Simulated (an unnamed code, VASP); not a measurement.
# One calculation of HfNb3O3, two programs

```
Hf Nb O
1.0
    -3.38465    3.39925    0.00542
    -3.38753   -3.40226    0.00373
    -3.36710   -0.00024    4.53815
Hf Nb O
1 3 3
Cartesian
  -6.0795 -0.0025 0.1628
  -6.6448 -0.0041 4.0527
  -4.8205 -1.9828 2.1194
  -4.8202 1.9813 2.1165
  -6.5785 -1.9783 3.2684
  -6.5710 1.9713 3.2723
  -1.3978 0.0030 0.5985
```

Change from the starting cell: cell x1, atoms moved at random (sigma 0.05 Å) and cell strained at random (1.5 %), then relaxed without symmetry.

Alike in both runs: functional PBE; k mesh 6 × 6 × 6; occupations gaussian, width 0.2 eV; no spin polarisation.

The unnamed code relaxed the structure, and its values are those at the end. VASP's run is a single point on that final structure, the one shown.

```csv
,VASP,unnamed code
version,VASP 6.6.1,unnamed code
potentials or method,"VASP PAW PBE potentials, release 64 (Hf_pv, Nb_sv, O)","scalar-relativistic, plane waves, PAW"
plane-wave cutoff (eV),520,420
valence electrons in the cell,67,83
```

VASP gave:

```
gap on the k mesh at the Fermi level (eV) : none
pressure (GPa)                            : -0.8
rms of the force components (eV/Å)        : 0.054
```

Which values does the unnamed code return?

gap on the k mesh at the Fermi level (eV): none; pressure (GPa): -0.1; rms of the force components (eV/Å): 0.008.

A gap of «none» marks a metal or a gap that the smearing closes. VASP's potentials hold 67 valence electrons a cell and the unnamed code's 83, so a difference there can come from the potentials and not from the codes.

Spin-orbit coupling is off throughout.

How long it took:

|  | unnamed code | VASP |
| --- | --- | --- |
| wall time | 7.1 min | not given |
| run on | 1 thread | 1 core |
| processor | Intel Xeon at 2.7 GHz | Intel Xeon Platinum 8488C (Sapphire Rapids) |
| launch command | `dft run input.yaml --threads 1 --pin off --max-ram 2560MiB --backend cpu --events-out ev --progress --plain --runs-dir out` | `mpirun -np 1 vasp_std > vasp.out` |

Each time is that of a single run on a host shared with other jobs, which can slow it. The unnamed code's time covers its whole relaxation, of 8 steps. The unnamed code was a development build. These times show the scale of the cost.
